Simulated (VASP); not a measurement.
# Nb3GaSe2 (P4/mmm) in VASP: a series of runs

The runs below take Nb3GaSe2 through single point, relaxation of cell and atoms, with PBE.

Everything below comes from runs of VASP 6.6.1. Logs are shortened: lines on timing, memory, paths and dates and some standing lists are left out, and cuts for length are marked.

### 1 The cell of the first run

It takes space group P4/mmm (No. 123, tetragonal). The conventional cell has a = 3.456 Å, b = 3.456 Å, c = 12.862 Å, α = 90.00°, β = 90.00°, γ = 90.00°. Within 4.4 Å of Nb (site symmetry 4mm) lie 9 Nb at 3.23 to 4.24 Å and 4 Se at 3.58 Å and 1 Ga at 4.31 Å. Nb (site symmetry 4/mmm) has 12 Nb at 3.23 to 3.46 Å within 4.3 Å. Within 3.9 Å of Ga (site symmetry 4/mmm) lie 8 Se at 2.97 Å and 4 Ga at 3.46 Å. Within 3.9 Å of Se (site symmetry 4mm) lie 4 Ga at 2.97 Å and 5 Se at 3.39 to 3.46 Å and 4 Nb at 3.58 Å.

The cell was generated, and may not be a known phase.

### 2 Single point, PBE

The input, INCAR:

```
SYSTEM = Nb3GaSe2
PREC = Accurate
ENCUT = 520
EDIFF = 1E-6
ISMEAR = 0
SIGMA = 0.1
LREAL = .False.
LASPH = .True.
NELM = 80
ALGO = Normal
ISIF = 2
LWAVE = .False.
LCHARG = .False.
GGA = PE
NBANDS = 41
```

The input, KPOINTS:

```
regular mesh
0
Gamma
  6 6 2
  0 0 0
```

The input, POSCAR:

```
Nb3GaSe2
1.0
    3.4564512000      0.0000000000      0.0000000000
    0.0000000000      3.4564512000      0.0000000000
    0.0000000000      0.0000000000     12.8621447500
Nb Ga Se
3 1 2
Direct
    0.0000000000      0.0000000000      0.6647679800
    0.0000000000      0.0000000000      0.3352320200
    0.5000000000      0.5000000000      0.5000000000
    0.0000000000      0.0000000000      0.0000000000
    0.5000000000      0.5000000000      0.8681410000
    0.5000000000      0.5000000000      0.1318590000
```

Potentials or basis: VASP PAW PBE potentials, release 64 (Nb_sv, Ga_d, Se).

Started as:

```bash
cat potpaw_PBE.64/Nb_sv/POTCAR potpaw_PBE.64/Ga_d/POTCAR potpaw_PBE.64/Se/POTCAR > POTCAR
mpirun -np 1 vasp_std > vasp.out
```

OUTCAR:

```text
SYSTEM = Nb3GaSe2
   PREC = Accurate
   ENCUT = 520
   EDIFF = 1E-6
   ISMEAR = 0
   LREAL = .False.
   LASPH = .True.
   NELM = 80
   ISIF = 2
   GGA = PE

 ion  position               nearest neighbor table
   1  0.000  0.000  0.665-
   2  0.000  0.000  0.335-
   3  0.500  0.500  0.500-
   4  0.000  0.000  0.000-
   5  0.500  0.500  0.868-
   6  0.500  0.500  0.132-

  LATTYP: Found a simple tetragonal cell.
 ALAT       =     3.4564512000
 C/A-ratio  =     3.7211995789

  Lattice vectors:

 A1 = (   3.4564512000,   0.0000000000,   0.0000000000)
 A2 = (   0.0000000000,   3.4564512000,   0.0000000000)
 A3 = (   0.0000000000,   0.0000000000,  12.8621447500)

Analysis of symmetry for initial positions (statically):
=====================================================================
 Subroutine PRICEL returns:
 Original cell was already a primitive cell.

 Routine SETGRP: Setting up the symmetry group for a
 simple tetragonal supercell.

 Subroutine GETGRP returns: Found 16 space group operations
 (whereof 16 operations were pure point group operations)
 out of a pool of 16 trial point group operations.

The static configuration has the point symmetry D_4h.

Analysis of symmetry for dynamics (positions and initial velocities):
=====================================================================
 Subroutine PRICEL returns:
 Original cell was already a primitive cell.

 Routine SETGRP: Setting up the symmetry group for a
 simple tetragonal supercell.

 Subroutine GETGRP returns: Found 16 space group operations
 (whereof 16 operations were pure point group operations)
 out of a pool of 16 trial point group operations.

The dynamic configuration has the point symmetry D_4h.

 Subroutine INISYM returns: Found 16 space group operations
 (whereof 16 operations are pure point group operations),
 and found     1 'primitive' translations

----------------------------------------------------------------------------------------

                                     Primitive cell

  volume of cell :     153.6647

  direct lattice vectors                    reciprocal lattice vectors
     3.456451200  0.000000000  0.000000000     0.289314080  0.000000000  0.000000000
     0.000000000  3.456451200  0.000000000     0.000000000  0.289314080  0.000000000
     0.000000000  0.000000000 12.862144750     0.000000000  0.000000000  0.077747531

  length of vectors
     3.456451200  3.456451200 12.862144750     0.289314080  0.289314080  0.077747531

  position of ions in fractional coordinates (direct lattice)
     0.000000000  0.000000000  0.664767980
     0.000000000  0.000000000  0.335232020
     0.500000000  0.500000000  0.500000000
     0.000000000  0.000000000  0.000000000
     0.500000000  0.500000000  0.868141000
     0.500000000  0.500000000  0.131859000

  ion indices of the primitive-cell ions
   primitive index   ion index
                 1           1
                 2           2
                 3           3
                 4           4
                 5           5
                 6           6

----------------------------------------------------------------------------------------

 KPOINTS: regular mesh

Automatic generation of k-mesh.
 Grid dimensions read from file:
 generate k-points for:    6    6    2

 Generating k-lattice:

  Cartesian coordinates                     Fractional coordinates (reciprocal lattice)
     0.048219013  0.000000000  0.000000000     0.166666667  0.000000000  0.000000000
     0.000000000  0.048219013  0.000000000     0.000000000  0.166666667  0.000000000
     0.000000000  0.000000000  0.038873766     0.000000000  0.000000000  0.500000000

  Length of vectors
     0.048219013  0.048219013  0.038873766

  Shift w.r.t. Gamma in fractional coordinates (k-lattice)
     0.000000000  0.000000000  0.000000000

 Subroutine IBZKPT returns following result:
 ===========================================

 Found     20 irreducible k-points:

 Following reciprocal coordinates:
            Coordinates               Weight
  0.000000  0.000000  0.000000      1.000000
  0.166667  0.000000  0.000000      4.000000
  0.333333  0.000000  0.000000      4.000000
  0.500000  0.000000  0.000000      2.000000
  0.166667  0.166667  0.000000      4.000000
  0.333333  0.166667  0.000000      8.000000
[... 12 lines left out ...]
  0.500000  0.333333  0.500000      4.000000
  0.500000  0.500000  0.500000      1.000000
   k-points           NKPTS =     20   k-points in BZ     NKDIM =     20   number of bands    NBANDS=     41
   number of dos      NEDOS =    301   number of ions     NIONS =      6
   total plane-waves  NPLWV =  75264
   dimension x,y,z NGX =    28 NGY =   28 NGZ =   96
   dimension x,y,z NGXF=    56 NGYF=   56 NGZF=  192
   ions per type =               3   1   2
   NGX,Y,Z   is equivalent  to a cutoff of  13.47, 13.47, 12.41 a.u.
   NGXF,Y,Z  is equivalent  to a cutoff of  26.93, 26.93, 24.82 a.u.
 SYSTEM =  Nb3GaSe2
   PREC   = accura    normal or accurate (medium, high low for compatibility)
   ISTART =      0    job   : 0-new  1-cont  2-samecut
   ICHARG =      2    charge: 1-file 2-atom 10-const
   ISPIN  =      1    spin polarized calculation?
   LNONCOLLINEAR =      F non collinear calculations
   LSORBIT =      F    spin-orbit coupling
   LASPH  =      T    aspherical Exc in radial PAW
   ENCUT  =  520.0 eV  38.22 Ry    6.18 a.u.   6.43  6.43 23.92*2*pi/ulx,y,z
   NELM   =     80;   NELMIN=  2; NELMDL= -5     # of ELM steps
   EDIFF  = 0.1E-05   stopping-criterion for ELM
   LREAL  =      F    real-space projection
   EDIFFG = 0.1E-04   stopping-criterion for IOM
   NSW    =      0    number of steps for IOM
   IBRION =     -1    ionic relax: 0-MD 1-quasi-New 2-CG
   NFREE  =      0    steps in history (QN), initial steepest desc. (CG)
   ISIF   =      2    stress and relaxation
   ISYM   =      2    0-nonsym 1-usesym 2-fastsym
   POTIM  = 0.5000    time-step for ionic-motion
   TEBEG  =    0.0;   TEEND  =   0.0 temperature during run
   PSTRESS=    0.0 pullay stress
   NELECT =      64.0000    total number of electrons
   NUPDOWN=      -1.0000    fix difference up-down
   EMIN   =  10.00;   EMAX   =-10.00  energy-range for DOS
   EFERMI =   0.00;   METHOD = LEGACY
   ISMEAR =     0;   SIGMA  =   0.10  broadening in eV -4-tet -1-fermi 0-gaus
   EFERMI_NEDOS =   21; number of points for ismear=-14 and -15
   IALGO  =     38    algorithm
   IMIX   =      4    mixing-type and parameters
     AMIX     =   0.40;   BMIX     =  1.00
     AMIX_MAG =   1.60;   BMIX_MAG =  1.00
  volume/ion in A,a.u.               =      25.61       172.83
  Fermi-wavevector in a.u.,A,eV,Ry     =   1.222578  2.310338 20.336602  1.494698
  Thomas-Fermi vector in A             =   2.357720
   LORBIT       =      0    0 simple, 1 ext, 2 COOP (PROOUT), +10 PAW based schemes
   GGA     = PE    functional components
   LHFCALC =     F    Hartree Fock is set to
   AEXX    =    0.0000 exact exchange contribution
   IVDW    =     0    specifies the selected vdW correction
   LEPSILON=     F    determine dielectric tensor
   LRPA    =     F    only Hartree local field effects (RPA)
 non-spin polarized calculation
 Gauss-broadening in eV      SIGMA  =   0.10
  energy-cutoff  :      520.00
  volume of cell :      153.66
 maximum number of plane-waves:      4191
 NGX is ok and might be reduce to    28

 number of electron      63.9999995 magnetization

 Free energy of the ion-electron system (eV)
  ---------------------------------------------------
  ext. energy  EPLUGINS =         0.00000000
  ---------------------------------------------------
  free energy    TOTEN  =       -35.93162200 eV

  energy without entropy =      -35.87708690  energy(sigma->0) =      -35.90435445

 E-fermi :   5.2831     XC(G=0): -10.1290

 val. band max:        5.2706812695   @ k =   0.5000   0.1667   0.0000
 cond. band min:       5.2950866906   @ k =   0.5000   0.3333   0.0000
 fundamental gap:      0.0244054211
 Fermi energy:         5.2830835082

 k-point     1 :       0.0000    0.0000    0.0000
  band No.  band energies     occupation
      1     -50.3747      2.00000
      2     -50.3721      2.00000
      3     -49.9975      2.00000
      4     -26.4470      2.00000
      5     -26.4171      2.00000
      6     -26.2478      2.00000
[... 33 lines left out ...]
     40       7.0238      0.00000
     41       7.7892      0.00000

 k-point     2 :       0.1667    0.0000    0.0000
  band No.  band energies     occupation
      1     -50.3718      2.00000
      2     -50.3698      2.00000
      3     -49.9959      2.00000
      4     -26.4368      2.00000
      5     -26.4244      2.00000
      6     -26.2769      2.00000
[... 33 lines left out ...]
     40       7.0295      0.00000
     41       7.7070      0.00000

 k-point     3 :       0.3333    0.0000    0.0000
  band No.  band energies     occupation
      1     -50.3661      2.00000
      2     -50.3652      2.00000
      3     -49.9925      2.00000
      4     -26.4417      2.00000
      5     -26.4162      2.00000
      6     -26.3601      2.00000
[... 33 lines left out ...]
     40       7.3505      0.00000
     41       7.7830      0.00000

 k-point     4 :       0.5000    0.0000    0.0000
  band No.  band energies     occupation
      1     -50.3632      2.00000
      2     -50.3629      2.00000
      3     -49.9908      2.00000
      4     -26.4511      2.00000
      5     -26.4078      2.00000
      6     -26.3978      2.00000
[... 649 lines left out ...]
     40       7.4473      0.00000
     41       7.6791      0.00000

 k-point    19 :       0.5000    0.3333    0.5000
  band No.  band energies     occupation
      1     -50.3564      2.00000
      2     -50.3562      2.00000
      3     -49.9840      2.00000
      4     -26.4122      2.00000
      5     -26.3879      2.00000
      6     -26.3815      2.00000
[... 33 lines left out ...]
     40       7.5216      0.00000
     41       7.8219      0.00000

 k-point    20 :       0.5000    0.5000    0.5000
  band No.  band energies     occupation
      1     -50.3542      2.00000
      2     -50.3540      2.00000
      3     -49.9817      2.00000
      4     -26.3912      2.00000
      5     -26.3885      2.00000
      6     -26.3885      2.00000
[... 33 lines left out ...]
     40       7.9529      0.00000
     41       8.1946      0.00000

------------------------ aborting loop because EDIFF is reached ----------------------------------------

  FORCE on cell =-STRESS in cart. coord.  units (eV):
  Direction    XX          YY          ZZ          XY          YZ          ZX
  --------------------------------------------------------------------------------------
  -------------------------------------------------------------------------------------
  Total      -14.5750714    -14.5750714    -20.2184649      0.0000000     -0.0000000      0.0000000
  in kB     -151.9662065   -151.9662065   -210.8067480      0.0000000     -0.0000000      0.0000000
  external PRESSURE =    -171.5797203 kB  Pullay stress =       0.0000000 kB

 VOLUME and BASIS-vectors are now :
 -----------------------------------------------------------------------------
  energy-cutoff  :      520.00
  volume of cell :      153.66
      direct lattice vectors                 reciprocal lattice vectors
     3.456451200  0.000000000  0.000000000     0.289314080  0.000000000  0.000000000
     0.000000000  3.456451200  0.000000000     0.000000000  0.289314080  0.000000000
     0.000000000  0.000000000 12.862144750     0.000000000  0.000000000  0.077747531

 POSITION                                       TOTAL-FORCE (eV/Angst)
 -----------------------------------------------------------------------------------
      0.00000      0.00000      8.55034         0.000000      0.000000     -1.259545
      0.00000      0.00000      4.31180        -0.000000      0.000000      1.259545
      1.72823      1.72823      6.43107         0.000000      0.000000      0.000000
      0.00000      0.00000      0.00000         0.000000      0.000000      0.000000
      1.72823      1.72823     11.16616         0.000000      0.000000     -1.483586
      1.72823      1.72823      1.69599         0.000000     -0.000000      1.483586
 -----------------------------------------------------------------------------------
    total drift:                               -0.000000      0.000000      0.000000

  FREE ENERGIE OF THE ION-ELECTRON SYSTEM (eV)
  ---------------------------------------------------
  free  energy   TOTEN  =       -35.9316219981 eV

  energy  without entropy=      -35.8770868968  energy(sigma->0) =      -35.90435445
```

Wall time 74 s (1 thread of Intel Xeon 6975P-C (Granite Rapids), shared host); peak memory 0.32 GiB.

What came out:

```
Free energy            : -35.9316 eV
Pressure               : -17.2 GPa
Largest force          : 1.484 eV/Å
Band gap on the k mesh : zero (bands 32 and 33 overlap by 0.44 eV)
```

Forces on the atoms (eV/Å):
```
Nb   0.000  0.000 -1.260
Nb   0.000  0.000  1.260
Nb   0.000  0.000  0.000
Ga   0.000  0.000  0.000
Se   0.000  0.000 -1.484
Se   0.000  0.000  1.484
```

Stress tensor (GPa, compression positive):
```
-15.20   0.00   0.00
  0.00 -15.20   0.00
  0.00   0.00 -21.08
```

Caveat: the stress differs along the axes, from -21 to -15 GPa; forces of over 1 eV/Å act on the atoms, so gaps and moduli don't describe the material at rest.

### 3 Single point, PBE

This run uses another cell than the first one, of 19.49 Å³/atom.

The input, INCAR:

```
PREC     = Accurate       # precision mode
ENCUT    = 520            # plane-wave cutoff, eV
EDIFF    = 1E-6           # SCF threshold, eV
ISMEAR   = 0              # smearing method
SIGMA    = 0.1            # smearing width, eV
LREAL    = F              # projectors in reciprocal space
LASPH    = T              # aspherical terms in the spheres
NELM     = 100            # most SCF steps
ALGO     = Normal         # electronic algorithm
ISIF     = 2              # what is computed and relaxed
LWAVE    = F              # write WAVECAR
LCHARG   = T              # write CHGCAR
GGA      = PE             # functional
LELF     = T              # ELF
LVHAR    = T            
NBANDS   = 41             # bands
```

The input, KPOINTS:

```
regular mesh
0
Gamma
  6 6 2
```

The input, POSCAR:

```
Nb3GaSe2
1.0
    3.4039373553      0.0000000000      0.0000000000
    0.0000000000      3.4039373553      0.0000000000
    0.0000000000      0.0000000000     10.0944138048
Nb Ga Se
3 1 2
Direct
    0.0000000000      0.0000000000      0.6606819503
    0.0000000000      0.0000000000      0.3393180497
    0.5000000000      0.5000000000      0.5000000000
    0.0000000000      0.0000000000      0.0000000000
    0.5000000000      0.5000000000      0.7797293437
    0.5000000000      0.5000000000      0.2202706563
```

Potentials or basis: VASP PAW PBE potentials, release 64 (Nb_sv, Ga_d, Se).

Started as:

```bash
cat potpaw_PBE.64/Nb_sv/POTCAR potpaw_PBE.64/Ga_d/POTCAR potpaw_PBE.64/Se/POTCAR > POTCAR
mpirun -np 1 vasp_std > vasp.out
```

Wall time 55 s (1 thread of Intel Xeon 6975P-C (Granite Rapids), shared host); peak memory 0.29 GiB.

Results (log left out):

```
Free energy            : -42.9887 eV
Pressure               : -0.2 GPa
Largest force          : 0.022 eV/Å
Band gap on the k mesh : zero (bands 32 and 33 overlap by 0.73 eV)
```

Forces in eV/Å, atoms in the order of the input:
```
Nb   0.000  0.000 -0.022
Nb   0.000  0.000  0.022
Nb   0.000  0.000  0.000
Ga   0.000  0.000  0.000
Se   0.000  0.000 -0.011
Se   0.000  0.000  0.011
```

Levels at points of the mesh, in eV from the Fermi level:
| k point | band 29 | band 30 | band 31 | band 32 | band 33 | band 34 | band 35 | band 36 |
| --- | --- | --- | --- | --- | --- | --- | --- | --- |
| (0.00, 0.00, 0.00) | -2.38 | -0.30 | -0.18 | -0.18 | 0.70 | 0.84 | 1.29 | 1.30 |
| (0.50, 0.00, 0.00) | -1.55 | -1.07 | -0.23 | -0.14 | 0.16 | 0.83 | 0.90 | 1.30 |
| (0.50, 0.50, 0.00) | -1.99 | -0.76 | -0.76 | -0.22 | 0.31 | 0.31 | 1.81 | 2.09 |
| (0.00, 0.00, 0.50) | -2.38 | -0.30 | -0.18 | -0.18 | 0.71 | 0.84 | 1.00 | 1.51 |
| (0.50, 0.00, 0.50) | -1.55 | -1.21 | -0.84 | -0.06 | 0.80 | 0.88 | 1.12 | 1.15 |
| (0.50, 0.50, 0.50) | -1.99 | -0.68 | -0.68 | 0.19 | 0.19 | 0.32 | 1.94 | 2.34 |

[end of part 1 of 2]

The gap in the log of VASP goes by the Fermi energy; the results here count the filled bands.